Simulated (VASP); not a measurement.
# Zn2C (I4/mmm) in VASP: settings compared

Zn2C is run at these levels: r2SCAN, PBE; tasks: single point.

Program: VASP 6.6.1. These are calculated values, not measurements. Logs are shortened: lines on timing, memory, paths and dates and some standing lists are left out, and cuts for length are marked.

**1. The cell of the first run**

The structure is tetragonal, space group I4/mmm (No. 139). The conventional cell has a = 3.682 Å, b = 3.682 Å, c = 5.135 Å, α = 90.00°, β = 90.00°, γ = 90.00°. Within 3.0 Å of C (site symmetry 4/mmm) lie 8 Zn at 2.24 Å. Zn (site symmetry -4m2) has 4 C at 2.24 Å and 6 Zn at 2.57 to 2.60 Å within 3.0 Å.

**2. Single point, r2SCAN (epitaxial xy strain +1.0%)**

File POSCAR:

```
Zn2C
1.0
    0.0000000000      2.6037285238      2.5674227806
    2.6037285238      0.0000000000      2.5674227806
    2.6037285238      2.6037285238      0.0000000000
C Zn
1 2
Direct
    0.0000000000      0.0000000000      0.0000000000
    0.2500000000      0.2500000000      0.2500000000
    0.7500000000      0.7500000000      0.7500000000
```

File INCAR.step1:

```
SYSTEM = Zn2C
PREC     = Accurate       ! precision mode
ENCUT    = 660            ! plane-wave cutoff, eV
ISMEAR   = -1             ! smearing method
SIGMA    = 0.02           ! smearing width, eV
LREAL    = .False.        ! projectors in reciprocal space
LASPH    = .True.         ! aspherical terms in the spheres
NELM     = 120            ! most SCF steps
NBANDS   = 21             ! bands
GGA      = PE             ! functional
ALGO     = Normal         ! electronic algorithm
EDIFF    = 1E-5           ! SCF threshold, eV
LWAVE    = .True.         ! write WAVECAR
LCHARG   = .False.        ! write CHGCAR
GGA_COMPAT= .False.
```

File INCAR.step2:

```
SYSTEM = Zn2C
PREC     = Accurate       ! precision mode
ENCUT    = 660            ! plane-wave cutoff, eV
EDIFF    = 1E-6           ! SCF threshold, eV
ISMEAR   = -1             ! smearing method
SIGMA    = 0.02           ! smearing width, eV
LREAL    = .False.        ! projectors in reciprocal space
LASPH    = .True.         ! aspherical terms in the spheres
NELM     = 120            ! most SCF steps
ALGO     = Normal         ! electronic algorithm
ISIF     = 2              ! what is computed and relaxed
LWAVE    = .False.        ! write WAVECAR
LCHARG   = .False.        ! write CHGCAR
METAGGA  = R2SCAN         ! meta-GGA
LMIXTAU  = .True.       
NBANDS   = 21             ! bands
ISTART   = 1            
GGA_COMPAT= .False.
```

File KPOINTS:

```
Automatic mesh
0
Gamma
  8 8 8
  0 0 0
```

Potentials or basis: VASP PAW PBE potentials, release 64 (C, Zn).

Launch:

```console
cat potpaw_PBE.64/C/POTCAR potpaw_PBE.64/Zn/POTCAR > POTCAR
cp INCAR.step1 INCAR
mpirun -np 1 vasp_std > vasp.out
cp INCAR.step2 INCAR
mpirun -np 1 vasp_std > vasp.out
```

OUTCAR:

```text
SYSTEM = Zn2C
   PREC = Accurate
   ENCUT = 660
   EDIFF = 1E-6
   ISMEAR = -1
   LREAL = .False.
   LASPH = .True.
   NELM = 120
   ISIF = 2
   METAGGA = R2SCAN
   ISTART = 1

 ion  position               nearest neighbor table
   1  0.000  0.000  0.000-   3 2.24   2 2.24   3 2.24   2 2.24   3 2.24   3 2.24   2 2.24   2 2.24

   2  0.250  0.250  0.250-   1 2.24   1 2.24   1 2.24   1 2.24   3 2.57   3 2.57   3 2.60   3 2.60
                             3 2.60   3 2.60
   3  0.750  0.750  0.750-   1 2.24   1 2.24   1 2.24   1 2.24   2 2.57   2 2.57   2 2.60   2 2.60
                             2 2.60   2 2.60

  LATTYP: Found a body centered tetragonal cell.
 ALAT       =     3.6822281911
 C/A-ratio  =     1.3944941201

  Lattice vectors:

 A1 = (   0.0000000000,  -2.6037285238,  -2.5674227806)
 A2 = (   0.0000000000,   2.6037285238,  -2.5674227806)
 A3 = (   2.6037285238,   0.0000000000,   2.5674227806)

Analysis of symmetry for initial positions (statically):
=====================================================================
 Subroutine PRICEL returns:
 Original cell was already a primitive cell.

 Routine SETGRP: Setting up the symmetry group for a
 body centered tetragonal supercell.

 Subroutine GETGRP returns: Found 16 space group operations
 (whereof 16 operations were pure point group operations)
 out of a pool of 16 trial point group operations.

The static configuration has the point symmetry D_4h.

Analysis of symmetry for dynamics (positions and initial velocities):
=====================================================================
 Subroutine PRICEL returns:
 Original cell was already a primitive cell.

 Routine SETGRP: Setting up the symmetry group for a
 body centered tetragonal supercell.

 Subroutine GETGRP returns: Found 16 space group operations
 (whereof 16 operations were pure point group operations)
 out of a pool of 16 trial point group operations.

The dynamic configuration has the point symmetry D_4h.

 Subroutine INISYM returns: Found 16 space group operations
 (whereof 16 operations are pure point group operations),
 and found     1 'primitive' translations

----------------------------------------------------------------------------------------

                                     Primitive cell

  volume of cell :      34.8112

  direct lattice vectors                    reciprocal lattice vectors
     0.000000000  2.603728524  2.567422781    -0.192032309  0.192032309  0.194747824
     2.603728524  0.000000000  2.567422781     0.192032309 -0.192032309  0.194747824
     2.603728524  2.603728524  0.000000000     0.192032309  0.192032309 -0.194747824

  length of vectors
     3.656646272  3.656646272  3.682228191     0.334184874  0.334184874  0.334184874

  position of ions in fractional coordinates (direct lattice)
     0.000000000  0.000000000  0.000000000
     0.250000000  0.250000000  0.250000000
     0.750000000  0.750000000  0.750000000

  ion indices of the primitive-cell ions
   primitive index   ion index
                 1           1
                 2           2
                 3           3

----------------------------------------------------------------------------------------

 KPOINTS: Automatic mesh

Automatic generation of k-mesh.
 Grid dimensions read from file:
 generate k-points for:    8    8    8

 Generating k-lattice:

  Cartesian coordinates                     Fractional coordinates (reciprocal lattice)
    -0.024004039  0.024004039  0.024343478     0.125000000 -0.000000000  0.000000000
     0.024004039 -0.024004039  0.024343478    -0.000000000  0.125000000  0.000000000
     0.024004039  0.024004039 -0.024343478     0.000000000  0.000000000  0.125000000

  Length of vectors
     0.041773109  0.041773109  0.041773109

  Shift w.r.t. Gamma in fractional coordinates (k-lattice)
     0.000000000  0.000000000  0.000000000

 Subroutine IBZKPT returns following result:
 ===========================================

 Found     59 irreducible k-points:

 Following reciprocal coordinates:
            Coordinates               Weight
  0.000000  0.000000  0.000000      1.000000
  0.125000 -0.000000  0.000000      8.000000
  0.250000 -0.000000  0.000000      8.000000
  0.375000 -0.000000  0.000000      8.000000
  0.500000 -0.000000  0.000000      4.000000
  0.125000  0.125000  0.000000      2.000000
[... 16 lines left out ...]
  0.250000 -0.000000  0.125000     16.000000
  0.375000  0.000000  0.125000     16.000000
 [... further k-points ...]
   k-points           NKPTS =     59   k-points in BZ     NKDIM =     59   number of bands    NBANDS=     21
   number of dos      NEDOS =    301   number of ions     NIONS =      3
   total plane-waves  NPLWV =  32768
   dimension x,y,z NGX =    32 NGY =   32 NGZ =   32
   dimension x,y,z NGXF=    64 NGYF=   64 NGZF=   64
   ions per type =               1   2
   NGX,Y,Z   is equivalent  to a cutoff of  14.55, 14.55, 14.45 a.u.
   NGXF,Y,Z  is equivalent  to a cutoff of  29.10, 29.10, 28.89 a.u.
 SYSTEM =  Zn2C
   PREC   = accura    normal or accurate (medium, high low for compatibility)
   ISTART =      1    job   : 0-new  1-cont  2-samecut
   ICHARG =      0    charge: 1-file 2-atom 10-const
   ISPIN  =      1    spin polarized calculation?
   LNONCOLLINEAR =      F non collinear calculations
   LSORBIT =      F    spin-orbit coupling
   LASPH  =      T    aspherical Exc in radial PAW
   ENCUT  =  660.0 eV  48.51 Ry    6.96 a.u.   7.66  7.66  7.71*2*pi/ulx,y,z
   NELM   =    120;   NELMIN=  2; NELMDL=  0     # of ELM steps
   EDIFF  = 0.1E-05   stopping-criterion for ELM
   LREAL  =      F    real-space projection
   EDIFFG = 0.1E-04   stopping-criterion for IOM
   NSW    =      0    number of steps for IOM
   IBRION =     -1    ionic relax: 0-MD 1-quasi-New 2-CG
   NFREE  =      0    steps in history (QN), initial steepest desc. (CG)
   ISIF   =      2    stress and relaxation
   ISYM   =      2    0-nonsym 1-usesym 2-fastsym
   POTIM  = 0.5000    time-step for ionic-motion
   TEBEG  =    0.0;   TEEND  =   0.0 temperature during run
   PSTRESS=    0.0 pullay stress
   NELECT =      28.0000    total number of electrons
   NUPDOWN=      -1.0000    fix difference up-down
   EMIN   =  10.00;   EMAX   =-10.00  energy-range for DOS
   EFERMI =   0.00;   METHOD = LEGACY
   ISMEAR =    -1;   SIGMA  =   0.02  broadening in eV -4-tet -1-fermi 0-gaus
   EFERMI_NEDOS =   21; number of points for ismear=-14 and -15
   IALGO  =     38    algorithm
   IMIX   =      4    mixing-type and parameters
     AMIX     =   0.40;   BMIX     =  1.00
     AMIX_MAG =   1.60;   BMIX_MAG =  1.00
  volume/ion in A,a.u.               =      11.60        78.31
  Fermi-wavevector in a.u.,A,eV,Ry     =   1.522490  2.877090 31.537994  2.317977
  Thomas-Fermi vector in A             =   2.631063
   LORBIT       =      0    0 simple, 1 ext, 2 COOP (PROOUT), +10 PAW based schemes
   METAGGA = R2SCAN    functional components
   LHFCALC =     F    Hartree Fock is set to
   AEXX    =    0.0000 exact exchange contribution
   IVDW    =     0    specifies the selected vdW correction
   LEPSILON=     F    determine dielectric tensor
   LRPA    =     F    only Hartree local field effects (RPA)
 non-spin polarized calculation
  energy-cutoff  :      660.00
  volume of cell :       34.81
 maximum number of plane-waves:      1363
   NGX = 15   NGY = 15   NGZ = 15

 number of electron      28.0000013 magnetization

 Free energy of the ion-electron system (eV)
  ---------------------------------------------------
  ext. energy  EPLUGINS =         0.00000000
  ---------------------------------------------------
  free energy    TOTEN  =       -25.83451560 eV

  energy without entropy =      -25.83439399  energy(sigma->0) =      -25.83445479

 E-fermi :   4.4869     XC(G=0): -12.9285

 val. band max:        4.4820105739   @ k =   0.0000   0.0000   0.0000
 cond. band min:       4.4889821071   @ k =   0.0000   0.0000   0.0000
 fundamental gap:      0.0069715332
 Fermi energy:         4.4869347970

 k-point     1 :       0.0000    0.0000    0.0000
  band No.  band energies     occupation
      1     -10.1786      2.00000
      2      -4.5477      2.00000
      3      -4.5477      2.00000
      4      -4.4973      2.00000
      5      -4.3250      2.00000
      6      -4.2827      2.00000
[... 13 lines left out ...]
     20      15.9044      0.00000
     21      15.9044      0.00000

 k-point     2 :       0.1250   -0.0000    0.0000
  band No.  band energies     occupation
      1      -9.9764      2.00000
      2      -4.5440      2.00000
      3      -4.4954      2.00000
      4      -4.4609      2.00000
      5      -4.2620      2.00000
      6      -4.2265      2.00000
[... 13 lines left out ...]
     20      14.8878      0.00000
     21      15.1953      0.00000

 k-point     3 :       0.2500   -0.0000    0.0000
  band No.  band energies     occupation
      1      -9.4216      2.00000
      2      -4.5196      2.00000
      3      -4.3527      2.00000
      4      -4.3332      2.00000
      5      -4.0851      2.00000
      6      -4.0634      2.00000
[... 13 lines left out ...]
     20      14.5002      0.00000
     21      14.6063      0.00000
[... 457 lines left out ...]
 k-point    23 :       0.2500   -0.0000    0.1250
  band No.  band energies     occupation
      1      -9.4761      2.00000
      2      -4.6909      2.00000
      3      -4.2950      2.00000
      4      -4.2583      2.00000
      5      -4.1699      2.00000
      6      -4.0369      2.00000
[... 13 lines left out ...]
     20      16.0692      0.00000
     21      16.6436      0.00000

 k-point    24 :       0.3750    0.0000    0.1250
  band No.  band energies     occupation
      1      -8.8158      2.00000
      2      -4.5918      2.00000
      3      -4.1522      2.00000
      4      -4.0813      2.00000
      5      -3.9298      2.00000
      6      -3.8291      2.00000
[... 13 lines left out ...]
     20      15.4354      0.00000
     21      16.9564      0.00000

 [... further k-points ...]

------------------------ aborting loop because EDIFF is reached ----------------------------------------

  FORCE on cell =-STRESS in cart. coord.  units (eV):
  Direction    XX          YY          ZZ          XY          YZ          ZX
  --------------------------------------------------------------------------------------
  -------------------------------------------------------------------------------------
  Total       -0.6277387     -0.6277387      0.0985244      0.0000000      0.0000000      0.0000000
  in kB      -28.8915399    -28.8915399      4.5345648      0.0000000      0.0000000      0.0000000
  external PRESSURE =     -17.7495050 kB  Pullay stress =       0.0000000 kB

 VOLUME and BASIS-vectors are now :
 -----------------------------------------------------------------------------
  energy-cutoff  :      660.00
  volume of cell :       34.81
      direct lattice vectors                 reciprocal lattice vectors
     0.000000000  2.603728524  2.567422781    -0.192032309  0.192032309  0.194747824
     2.603728524  0.000000000  2.567422781     0.192032309 -0.192032309  0.194747824
     2.603728524  2.603728524  0.000000000     0.192032309  0.192032309 -0.194747824

 POSITION                                       TOTAL-FORCE (eV/Angst)
 -----------------------------------------------------------------------------------
      0.00000      0.00000      0.00000        -0.000000      0.000000      0.000000
      1.30186      1.30186      1.28371        -0.000000     -0.000000      0.000000
      3.90559      3.90559      3.85113         0.000000      0.000000     -0.000000
 -----------------------------------------------------------------------------------
    total drift:                               -0.000000     -0.000000      0.000000

  FREE ENERGIE OF THE ION-ELECTRON SYSTEM (eV)
  ---------------------------------------------------
  free  energy   TOTEN  =       -25.8345155951 eV

  energy  without entropy=      -25.8343939908  energy(sigma->0) =      -25.83445479
```

Run time: 2.6 min. Hardware: 1 thread of Intel Xeon 8481C, shared host; peak memory 0.22 GiB.

Results:

```
Free energy            : -25.8345 eV
Pressure               : -1.8 GPa
Band gap on the k mesh : 0.01 eV
```

Stress tensor (GPa, compression positive):
```
-2.89  0.00  0.00
 0.00 -2.89  0.00
 0.00  0.00  0.45
```

Caveat: the cell differs from its parent crystal (epitaxial xy strain +1.0%); the structure was generated, so it needn't be the stable form of Zn2C; the PAW data sets were made with another functional, which shifts forces and pressure a little.

**3. Single point, PBE (epitaxial xy strain +1.0%)**

File INCAR:

```
ALGO = Normal
EDIFF = 1E-6
ENCUT = 600
GGA = PE
GGA_COMPAT = False
ISIF = 2
ISMEAR = -1
LASPH = True
LCHARG = False
LREAL = False
LWAVE = False
NBANDS = 21
NELM = 120
PREC = Accurate
SIGMA = 0.02
```

File KPOINTS:

```
k-points
0
Gamma
  8 8 8
```

POSCAR is that of step 2.

Potentials or basis: VASP PAW PBE potentials, release 64 (C, Zn).

Launch:

```console
cat potpaw_PBE.64/C/POTCAR potpaw_PBE.64/Zn/POTCAR > POTCAR
mpirun -np 1 vasp_std > vasp.out
```

Run time: 49 s. Hardware: 1 thread of Intel Xeon 8481C, shared host; peak memory 0.2 GiB.

Results (log left out):

```
Free energy            : -9.2593 eV
Pressure               : 2.5 GPa
Band gap on the k mesh : 0.08 eV
```

Stress tensor (GPa, compression positive):
```
1.39 0.00 0.00
0.00 1.39 0.00
0.00 0.00 4.66
```

Levels at points of the mesh, in eV from the valence-band top:
```
           k point  band 11  band 12  band 13  band 14  band 15  band 16  band 17  band 18
(0.00, 0.00, 0.00)    -6.77    -0.13     0.00     0.00     0.08     4.10     4.25     4.25
(0.50, 0.00, 0.00)    -7.18    -6.99    -1.15    -1.06     0.81     5.07     5.24     5.90
(0.50, 0.50, 0.00)    -6.82    -5.17    -3.73    -3.73     0.88     1.39     7.46     8.98
(0.50, 0.00, 0.50)    -6.80    -5.31    -3.65    -3.62     1.00     1.64     7.31     8.82
```

Caveat: the cell differs from its parent crystal (epitaxial xy strain +1.0%); the structure was generated, so it needn't be the stable form of Zn2C.
